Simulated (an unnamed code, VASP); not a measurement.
## One calculation of Be3AgRh4, two programs

File INCAR:

```
SYSTEM = Be3AgRh4
PREC = Accurate
ENCUT = 600
EDIFF = 1E-6
ISMEAR = 0
SIGMA = 0.1
LREAL = .False.
LASPH = .True.
NELM = 80
ALGO = Fast
ISIF = 3
LWAVE = .False.
LCHARG = .False.
GGA = PE
IBRION = 2
NSW = 100
EDIFFG = -0.01
```

KPOINTS

```
regular mesh
0
Gamma
  12 12 2
  0 0 0
```

POSCAR

```
Be3AgRh4
1.0
    2.7558721322      0.0000000000      0.0000000000
   -1.3779360661      2.3866552761      0.0000000000
    0.0000000000      0.0000000000     15.1463642688
Be Ag Rh
3 1 4
Direct
    0.6666666667      0.3333333333      0.5000000000
    0.3333333333      0.6666666667      0.2716701430
    0.3333333333      0.6666666667      0.7283298570
    0.6666666667      0.3333333333      0.0000000000
    0.0000000000      0.0000000000      0.1616580419
    0.0000000000      0.0000000000      0.6134482136
    0.0000000000      0.0000000000      0.3865517864
    0.0000000000      0.0000000000      0.8383419581
```

Input for the unnamed code:

```yaml
crystal:
  lattice:
    - [2.7558721322, 0.0, 0.0]
    - [-1.3779360661, 2.3866552761, 0.0]
    - [0.0, 0.0, 15.1463642688]
  atoms:
    - { symbol: Be, position: [0.6666666667, 0.3333333333, 0.5] }
    - { symbol: Be, position: [0.3333333333, 0.6666666667, 0.271670143] }
    - { symbol: Be, position: [0.3333333333, 0.6666666667, 0.728329857] }
    - { symbol: Ag, position: [0.6666666667, 0.3333333333, 0.0] }
    - { symbol: Rh, position: [0.0, 0.0, 0.1616580419] }
    - { symbol: Rh, position: [0.0, 0.0, 0.6134482136] }
    - { symbol: Rh, position: [0.0, 0.0, 0.3865517864] }
    - { symbol: Rh, position: [0.0, 0.0, 0.8383419581] }
basis:
  ecutwfc: 420
kpoints:
  mp_grid: { grid: [12, 12, 2] }
hamiltonian:
  xc: pbe
scf:
  occupations: { method: gaussian, width: 0.1 }
output:
  forces: true
  stress: true
  eigenvalues: true
relax:
  adjacent_minimum: "off"
  f_tol: 0.01
  max_steps: 80
  cell: { stress_tol: 0.05 }
```

Change from the starting cell: species swapped into the Mn4Te3Se type (P-6m2, No. 187).

Alike in both runs: task relaxation of cell and atoms; functional PBE; k mesh 12 × 12 × 2; occupations gaussian, width 0.1 eV; no spin polarisation.

```csv
,VASP,unnamed code
version,VASP 6.6.1,unnamed code
potentials or method,"VASP PAW PBE potentials, release 64 (Be, Ag, Rh_pv)","scalar-relativistic, plane waves, PAW"
plane-wave cutoff (eV),600,420
valence electrons in the cell,77,93
```

```tsv
	VASP	unnamed code	unnamed code less VASP
gap on the k mesh at the Fermi level, each at its own relaxed structure (eV)	none	none	-
relaxed volume (Å³/atom)	12.42	12.42	+0.005
relaxed length of the cell vector where the two differ most in proportion (Å)	2.753	2.754	+0.0009
```

A gap of «none» marks a metal or a gap that the smearing closes. VASP's potentials hold 77 valence electrons a cell and the unnamed code's 93, so a difference there can come from the potentials and not from the codes.

Cost of the runs:

- unnamed code: 74 s of wall time on 1 thread of an Intel Xeon Platinum 8488C (Sapphire Rapids), started by `dft run input.yaml --threads 1 --pin off --max-ram 2560MiB --backend cpu --events-out ev --progress --plain --runs-dir out`.

Each time is that of a single run on a host shared with other jobs, which can slow it. The unnamed code's time covers its whole relaxation, of 4 steps. The unnamed code was a development build.
